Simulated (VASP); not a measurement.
Eu:

```
Eu
1.0
    -2.30300    2.30300    2.30300
     2.30300   -2.30300    2.30300
     2.30300    2.30300   -2.30300
Eu
1
Direct
  0.00000 0.00000 0.00000
```

```yaml
Program: VASP 6.6.1
Task: relaxation of cell and atoms
Functional: PBEsol
Potentials_or_basis: VASP PAW PBE potentials, release 64 (Eu)
Cutoff: 600 eV
k_mesh: 7 × 7 × 7
Occupations: gaussian, width 0.1 eV
Spin: collinear spin, ferromagnetic start
Starting_moments: "[7.0] μB"
```

At the start: pressure -2.7 GPa; volume 48.86 Å³/atom.

How do energy, volume and symmetry change on relaxing?

Over 4 steps the energy falls by 118.0 meV/atom and the volume is 37.11 Å³/atom (-24.0 %); space group Im-3m (No. 229, to 0.1 Å) before and after; moment 7.21 μB per cell.

The path:
```
step  energy change (eV)  largest force (eV/Å)  pressure (GPa)  volume (Å³)
   1              0.0000                0.0000           -2.72        48.86
   2             -0.0812                0.0000           -1.78        43.22
   3             -0.1147                0.0000           -0.62        38.97
   4             -0.1180                0.0000            0.09        37.11
```

Final structure:
```
CELL_PARAMETERS angstrom
-2.10129 2.10129 2.10129
2.10129 -2.10129 2.10129
2.10129 2.10129 -2.10129
ATOMIC_POSITIONS crystal
Eu 0.00000 0.00000 0.00000
```

Caveat: the volume moved by over 15 % at a fixed basis, so the end points are rough; the PAW data sets were made with another functional, which shifts forces and pressure a little; semilocal functionals describe open f shells poorly, which spoils levels, moments and volumes.

The PBEsol cell relaxation behind this took 7.1 min of wall time on one MPI rank of Intel Xeon 8481C. The command was `mpirun -np 1 vasp_std > vasp.out`. The host was shared, so the time is rough.
